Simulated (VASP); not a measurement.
# SbH2 (Fm-3m) in VASP: a series of runs

Runs on SbH2. Level: PBE. Tasks: single point, relaxation of cell and atoms.

All numbers are computed with VASP 6.6.1; they aren't measurements. Logs are shortened: lines on timing, memory, paths and dates and some standing lists are left out, and cuts for length are marked.

**1. The cell of the first run**

Symmetry: Fm-3m, No. 225, cubic system. Conventional cell: a = 5.276 Å, b = 5.276 Å, c = 5.276 Å, α = 90.00°, β = 90.00°, γ = 90.00°. Sb (site symmetry m-3m) has 8 H at 2.28 Å within 3.0 Å. H (site symmetry -43m) has 4 Sb at 2.28 Å and 6 H at 2.64 Å within 3.0 Å.

**2. Single point, PBE**

INCAR

```
SYSTEM = SbH2
  ALGO = Normal
  EDIFF = 1E-7
  ENCUT = 520
  GGA = PE
  ISIF = 2
  ISMEAR = 0
  LASPH = .TRUE.
  LCHARG = .TRUE.
  LELF = .TRUE.
  LREAL = .FALSE.
  LVHAR = .TRUE.
  LWAVE = .FALSE.
  NBANDS = 10
  NELM = 80
  PREC = Accurate
  SIGMA = 0.1
```

KPOINTS

```
k-points
0
G
  14 14 14
  0 0 0
```

POSCAR

```
SbH2
1.0
    0.0000000000      2.6378808730      2.6378808730
    2.6378808730      0.0000000000      2.6378808730
    2.6378808730      2.6378808730      0.0000000000
Sb H
1 2
Direct
    0.0000000000      0.0000000000      0.0000000000
    0.2500000000      0.2500000000      0.2500000000
    0.7500000000      0.7500000000      0.7500000000
```

Potentials or basis: VASP PAW PBE potentials, release 64 (Sb, H).

Run with:

```
> cat potpaw_PBE.64/Sb/POTCAR potpaw_PBE.64/H/POTCAR > POTCAR
> mpirun -np 1 vasp_std > vasp.out
```

OUTCAR:

```text
SYSTEM = SbH2
   EDIFF = 1E-7
   ENCUT = 520
   GGA = PE
   ISIF = 2
   ISMEAR = 0
   LASPH = .TRUE.
   LREAL = .FALSE.
   NELM = 80
   PREC = Accurate

 ion  position               nearest neighbor table
   1  0.000  0.000  0.000-   3 2.28   3 2.28   3 2.28   2 2.28   3 2.28   2 2.28   2 2.28   2 2.28

   2  0.250  0.250  0.250-   1 2.28   1 2.28   1 2.28   1 2.28
   3  0.750  0.750  0.750-   1 2.28   1 2.28   1 2.28   1 2.28

  LATTYP: Found a face centered cubic cell.
 ALAT       =     5.2757617460

  Lattice vectors:

 A1 = (   0.0000000000,   2.6378808730,   2.6378808730)
 A2 = (   2.6378808730,   0.0000000000,   2.6378808730)
 A3 = (   2.6378808730,   2.6378808730,   0.0000000000)

Analysis of symmetry for initial positions (statically):
=====================================================================
 Subroutine PRICEL returns:
 Original cell was already a primitive cell.

 Routine SETGRP: Setting up the symmetry group for a
 face centered cubic supercell.

 Subroutine GETGRP returns: Found 48 space group operations
 (whereof 48 operations were pure point group operations)
 out of a pool of 48 trial point group operations.

The static configuration has the point symmetry O_h .

Analysis of symmetry for dynamics (positions and initial velocities):
=====================================================================
 Subroutine PRICEL returns:
 Original cell was already a primitive cell.

 Routine SETGRP: Setting up the symmetry group for a
 face centered cubic supercell.

 Subroutine GETGRP returns: Found 48 space group operations
 (whereof 48 operations were pure point group operations)
 out of a pool of 48 trial point group operations.

The dynamic configuration has the point symmetry O_h .

 Subroutine INISYM returns: Found 48 space group operations
 (whereof 48 operations are pure point group operations),
 and found     1 'primitive' translations

----------------------------------------------------------------------------------------

                                     Primitive cell

  volume of cell :      36.7109

  direct lattice vectors                    reciprocal lattice vectors
     0.000000000  2.637880873  2.637880873    -0.189546088  0.189546088  0.189546088
     2.637880873  0.000000000  2.637880873     0.189546088 -0.189546088  0.189546088
     2.637880873  2.637880873  0.000000000     0.189546088  0.189546088 -0.189546088

  length of vectors
     3.730526907  3.730526907  3.730526907     0.328303455  0.328303455  0.328303455

  position of ions in fractional coordinates (direct lattice)
     0.000000000  0.000000000  0.000000000
     0.250000000  0.250000000  0.250000000
     0.750000000  0.750000000  0.750000000

  ion indices of the primitive-cell ions
   primitive index   ion index
                 1           1
                 2           2
                 3           3

----------------------------------------------------------------------------------------

 KPOINTS: k-points

Automatic generation of k-mesh.
 Grid dimensions read from file:
 generate k-points for:   14   14   14

 Generating k-lattice:

  Cartesian coordinates                     Fractional coordinates (reciprocal lattice)
    -0.013539006  0.013539006  0.013539006     0.071428571  0.000000000  0.000000000
     0.013539006 -0.013539006  0.013539006     0.000000000  0.071428571  0.000000000
     0.013539006  0.013539006 -0.013539006     0.000000000  0.000000000  0.071428571

  Length of vectors
     0.023450247  0.023450247  0.023450247

  Shift w.r.t. Gamma in fractional coordinates (k-lattice)
     0.000000000  0.000000000  0.000000000

 Subroutine IBZKPT returns following result:
 ===========================================

 Found    104 irreducible k-points:

 Following reciprocal coordinates:
            Coordinates               Weight
  0.000000  0.000000  0.000000      1.000000
  0.071429  0.000000  0.000000      8.000000
  0.142857  0.000000  0.000000      8.000000
  0.214286  0.000000  0.000000      8.000000
  0.285714  0.000000  0.000000      8.000000
  0.357143  0.000000  0.000000      8.000000
[... 16 lines left out ...]
  0.214286  0.142857  0.000000     24.000000
  0.285714  0.142857  0.000000     24.000000
 [... further k-points ...]
   k-points           NKPTS =    104   k-points in BZ     NKDIM =    104   number of bands    NBANDS=     10
   number of dos      NEDOS =    301   number of ions     NIONS =      3
   total plane-waves  NPLWV =  21952
   dimension x,y,z NGX =    28 NGY =   28 NGZ =   28
   dimension x,y,z NGXF=    56 NGYF=   56 NGZF=   56
   ions per type =               1   2
   NGX,Y,Z   is equivalent  to a cutoff of  12.48, 12.48, 12.48 a.u.
   NGXF,Y,Z  is equivalent  to a cutoff of  24.96, 24.96, 24.96 a.u.
 SYSTEM =  SbH2
   PREC   = accura    normal or accurate (medium, high low for compatibility)
   ISTART =      0    job   : 0-new  1-cont  2-samecut
   ICHARG =      2    charge: 1-file 2-atom 10-const
   ISPIN  =      1    spin polarized calculation?
   LNONCOLLINEAR =      F non collinear calculations
   LSORBIT =      F    spin-orbit coupling
   LASPH  =      T    aspherical Exc in radial PAW
   ENCUT  =  520.0 eV  38.22 Ry    6.18 a.u.   6.94  6.94  6.94*2*pi/ulx,y,z
   NELM   =     80;   NELMIN=  2; NELMDL= -5     # of ELM steps
   EDIFF  = 0.1E-06   stopping-criterion for ELM
   LREAL  =      F    real-space projection
   EDIFFG = 0.1E-05   stopping-criterion for IOM
   NSW    =      0    number of steps for IOM
   IBRION =     -1    ionic relax: 0-MD 1-quasi-New 2-CG
   NFREE  =      0    steps in history (QN), initial steepest desc. (CG)
   ISIF   =      2    stress and relaxation
   ISYM   =      2    0-nonsym 1-usesym 2-fastsym
   POTIM  = 0.5000    time-step for ionic-motion
   TEBEG  =    0.0;   TEEND  =   0.0 temperature during run
   PSTRESS=    0.0 pullay stress
   NELECT =       7.0000    total number of electrons
   NUPDOWN=      -1.0000    fix difference up-down
   EMIN   =  10.00;   EMAX   =-10.00  energy-range for DOS
   EFERMI =   0.00;   METHOD = LEGACY
   ISMEAR =     0;   SIGMA  =   0.10  broadening in eV -4-tet -1-fermi 0-gaus
   EFERMI_NEDOS =   21; number of points for ismear=-14 and -15
   IALGO  =     38    algorithm
   IMIX   =      4    mixing-type and parameters
     AMIX     =   0.40;   BMIX     =  1.00
     AMIX_MAG =   1.60;   BMIX_MAG =  1.00
  volume/ion in A,a.u.               =      12.24        82.58
  Fermi-wavevector in a.u.,A,eV,Ry     =   0.942271  1.780633 12.080259  0.887874
  Thomas-Fermi vector in A             =   2.069864
   LORBIT       =      0    0 simple, 1 ext, 2 COOP (PROOUT), +10 PAW based schemes
   GGA     = PE    functional components
   LHFCALC =     F    Hartree Fock is set to
   AEXX    =    0.0000 exact exchange contribution
   IVDW    =     0    specifies the selected vdW correction
   LEPSILON=     F    determine dielectric tensor
   LRPA    =     F    only Hartree local field effects (RPA)
 non-spin polarized calculation
 Gauss-broadening in eV      SIGMA  =   0.10
  energy-cutoff  :      520.00
  volume of cell :       36.71
 maximum number of plane-waves:      1006
   NGX = 13   NGY = 13   NGZ = 13

 number of electron       7.0000000 magnetization

 Free energy of the ion-electron system (eV)
  ---------------------------------------------------
  ext. energy  EPLUGINS =         0.00000000
  ---------------------------------------------------
  free energy    TOTEN  =        -8.80334689 eV

  energy without entropy =       -8.79858697  energy(sigma->0) =       -8.80096693

 E-fermi :   6.4022     XC(G=0):  -9.7616

 val. band max:        6.3760603602   @ k =   0.3571   0.2857   0.0000
 cond. band min:       6.4466823080   @ k =   0.4286   0.2143   0.0000
 fundamental gap:      0.0706219478
 Fermi energy:         6.4021630171

 k-point     1 :       0.0000    0.0000    0.0000
  band No.  band energies     occupation
      1      -6.6761      2.00000
      2       5.2253      2.00000
      3       8.9296      0.00000
      4       8.9296      0.00000
      5       8.9296      0.00000
      6       9.7379      0.00000
      7      13.4091      0.00000
      8      13.4091      0.00000
      9      13.4091      0.00000
     10      17.0506      0.00000

 k-point     2 :       0.0714    0.0000    0.0000
  band No.  band energies     occupation
      1      -6.5979      2.00000
      2       5.1017      2.00000
      3       7.8230      0.00000
      4       8.8312      0.00000
      5       8.8312      0.00000
      6      10.3999      0.00000
      7      13.5718      0.00000
      8      13.5718      0.00000
      9      14.0500      0.00000
     10      16.5423      0.00000

 k-point     3 :       0.1429    0.0000    0.0000
  band No.  band energies     occupation
      1      -6.3646      2.00000
      2       4.5551      2.00000
      3       6.6065      0.00385
      4       8.5871      0.00000
      5       8.5871      0.00000
      6      10.7484      0.00000
      7      13.9328      0.00000
      8      13.9328      0.00000
      9      15.5729      0.00000
     10      16.1014      0.00000

 k-point     4 :       0.2143    0.0000    0.0000
  band No.  band energies     occupation
      1      -5.9807      2.00000
      2       3.3629      2.00000
      3       6.0340      2.00000
      4       8.2924      0.00000
      5       8.2924      0.00000
      6      10.7323      0.00000
      7      14.1019      0.00000
      8      14.1019      0.00000
      9      15.9686      0.00000
     10      16.4570      0.00000

 k-point     5 :       0.2857    0.0000    0.0000
  band No.  band energies     occupation
      1      -5.4571      2.00000
      2       1.9246      2.00000
      3       5.8275      2.00000
      4       8.0180      0.00000
      5       8.0180      0.00000
      6      10.5161      0.00000
      7      13.8655      0.00000
      8      13.8655      0.00000
      9      16.4452      0.00000
     10      17.1213      0.00000

 k-point     6 :       0.3571    0.0000    0.0000
  band No.  band energies     occupation
      1      -4.8242      2.00000
      2       0.5636      2.00000
      3       5.7395      2.00000
      4       7.8038      0.00000
      5       7.8038      0.00000
      6      10.2493      0.00000
      7      13.5317      0.00000
      8      13.5317      0.00000
      9      17.2630      0.00000
     10      18.2173      0.00000
[... 183 lines left out ...]
 k-point    21 :      -0.0714    0.0714    0.0000
  band No.  band energies     occupation
      1      -6.4680      2.00000
      2       4.8841      2.00000
      3       6.9105      0.00000
      4       8.4607      0.00000
      5       8.8900      0.00000
      6      10.6961      0.00000
      7      13.5903      0.00000
      8      14.3976      0.00000
      9      14.6388      0.00000
     10      15.8721      0.00000

 k-point    22 :       0.1429    0.1429    0.0000
  band No.  band energies     occupation
      1      -6.2599      2.00000
      2       4.7283      2.00000
      3       6.2089      1.99374
      4       7.8330      0.00000
      5       7.8330      0.00000
      6      11.8078      0.00000
      7      14.0410      0.00000
      8      14.6514      0.00000
      9      14.9646      0.00000
     10      14.9646      0.00000

 k-point    23 :       0.2143    0.1429    0.0000
  band No.  band energies     occupation
      1      -5.9761      2.00000
      2       4.2460      2.00000
      3       5.2485      2.00000
      4       7.4563      0.00000
      5       7.7730      0.00000
      6      11.8207      0.00000
      7      13.5011      0.00000
      8      14.9581      0.00000
      9      15.4881      0.00000
     10      16.3572      0.00000

 k-point    24 :       0.2857    0.1429    0.0000
  band No.  band energies     occupation
      1      -5.5450      2.00000
      2       3.0407      2.00000
      3       4.6756      2.00000
      4       7.1662      0.00000
      5       7.9599      0.00000
      6      11.4236      0.00000
      7      13.3581      0.00000
      8      15.3081      0.00000
      9      15.5395      0.00000
     10      18.1422      0.00000

 [... further k-points ...]

------------------------ aborting loop because EDIFF is reached ----------------------------------------

  FORCE on cell =-STRESS in cart. coord.  units (eV):
  Direction    XX          YY          ZZ          XY          YZ          ZX
  --------------------------------------------------------------------------------------
  -------------------------------------------------------------------------------------
  Total       -0.0509686     -0.0509686     -0.0509686     -0.0000000      0.0000000      0.0000000
  in kB       -2.2244232     -2.2244232     -2.2244232     -0.0000000      0.0000000      0.0000000
  external PRESSURE =      -2.2244232 kB  Pullay stress =       0.0000000 kB

 VOLUME and BASIS-vectors are now :
 -----------------------------------------------------------------------------
  energy-cutoff  :      520.00
  volume of cell :       36.71
      direct lattice vectors                 reciprocal lattice vectors
     0.000000000  2.637880873  2.637880873    -0.189546088  0.189546088  0.189546088
     2.637880873  0.000000000  2.637880873     0.189546088 -0.189546088  0.189546088
     2.637880873  2.637880873  0.000000000     0.189546088  0.189546088 -0.189546088

 POSITION                                       TOTAL-FORCE (eV/Angst)
 -----------------------------------------------------------------------------------
      0.00000      0.00000      0.00000         0.000000      0.000000      0.000000
      1.31894      1.31894      1.31894        -0.000000     -0.000000     -0.000000
      3.95682      3.95682      3.95682         0.000000      0.000000      0.000000
 -----------------------------------------------------------------------------------
    total drift:                                0.000000      0.000000      0.000000

  FREE ENERGIE OF THE ION-ELECTRON SYSTEM (eV)
  ---------------------------------------------------
  free  energy   TOTEN  =        -8.8033468916 eV

  energy  without entropy=       -8.7985869738  energy(sigma->0) =       -8.80096693
```

Run time: 35 s. Hardware: 1 thread of AMD EPYC 7R43 (Zen 3), shared host; peak memory 0.15 GiB.

Results:

```yaml
Free_energy: -8.8033 eV
Pressure: -0.2 GPa
Band_gap_on_the_k_mesh: zero (an odd number of electrons rules out a gap without spin polarisation)
```

Levels at points of the mesh, in eV from the Fermi level:
| k point | band 1 | band 2 | band 3 | band 4 | band 5 | band 6 |
| --- | --- | --- | --- | --- | --- | --- |
| (0.00, 0.00, 0.00) | -13.08 | -1.18 | 2.53 | 2.53 | 2.53 | 3.34 |
| (0.50, 0.00, 0.00) | -10.25 | -7.43 | -0.71 | 1.22 | 1.22 | 3.57 |
| (0.50, 0.50, 0.00) | -8.61 | -7.56 | -3.14 | -0.99 | -0.99 | 3.07 |

Caveat: spin-orbit coupling is left out, which moves the levels of the heavy elements.

**3. Relaxation of cell and atoms, PBE**

INCAR

```
PREC     = Accurate       # precision mode
ENCUT    = 600            # plane-wave cutoff, eV
EDIFF    = 1E-6           # SCF threshold, eV
ISMEAR   = 0              # smearing method
SIGMA    = 0.1            # smearing width, eV
LREAL    = F              # projectors in reciprocal space
LASPH    = T              # aspherical terms in the spheres
NELM     = 100            # most SCF steps
ALGO     = Normal         # electronic algorithm
ISIF     = 3              # what is computed and relaxed
LWAVE    = F              # write WAVECAR
LCHARG   = F              # write CHGCAR
GGA      = PE             # functional
IBRION   = 2              # ionic algorithm
NSW      = 80             # ionic steps
EDIFFG   = -0.01          # ionic threshold
```

KPOINTS

```
Automatic mesh
0
Gamma
  14 14 14
```

POSCAR

```
SbH2
1.0
    0.0000000000      2.6361646947      2.6361646947
    2.6361646947      0.0000000000      2.6361646947
    2.6361646947      2.6361646947      0.0000000000
Sb H
1 2
Direct
    0.0000000000      0.0000000000      0.0000000000
    0.2500000000      0.2500000000      0.2500000000
    0.7500000000      0.7500000000      0.7500000000
```

Potentials or basis: VASP PAW PBE potentials, release 64 (Sb, H).

Run with:

```
> cat potpaw_PBE.64/Sb/POTCAR potpaw_PBE.64/H/POTCAR > POTCAR
> mpirun -np 1 vasp_std > vasp.out
```

Wall time 28 s (1 thread of AMD EPYC 7R43 (Zen 3), shared host); peak memory 0.16 GiB.

It converged, with:

```
Free energy             : -8.8039 eV
Pressure after relaxing : 0.0 GPa
Band gap on the k mesh  : zero (an odd number of electrons rules out a gap without spin polarisation)
```

Final structure:
```
Sb H
1.0
     0.00000    2.63616    2.63616
     2.63616    0.00000    2.63616
     2.63616    2.63616    0.00000
Sb H
1 2
Direct
  0.00000 0.00000 0.00000
  0.25000 0.25000 0.25000
  0.75000 0.75000 0.75000
```

Levels at points of the mesh, in eV from the Fermi level:
```csv
k point,band 1,band 2,band 3,band 4,band 5,band 6,band 7
"(0.00, 0.00, 0.00)",-13.09,-1.18,2.54,2.54,2.54,3.36,7.01
"(0.50, 0.00, 0.00)",-10.25,-7.44,-0.71,1.23,1.23,3.57,6.81
"(0.50, 0.50, 0.00)",-8.61,-7.57,-3.15,-0.99,-0.99,3.07,8.50
```

Caveat: the relaxation stopped at its first step, so nothing moved; spin-orbit coupling is left out, which moves the levels of the heavy elements.
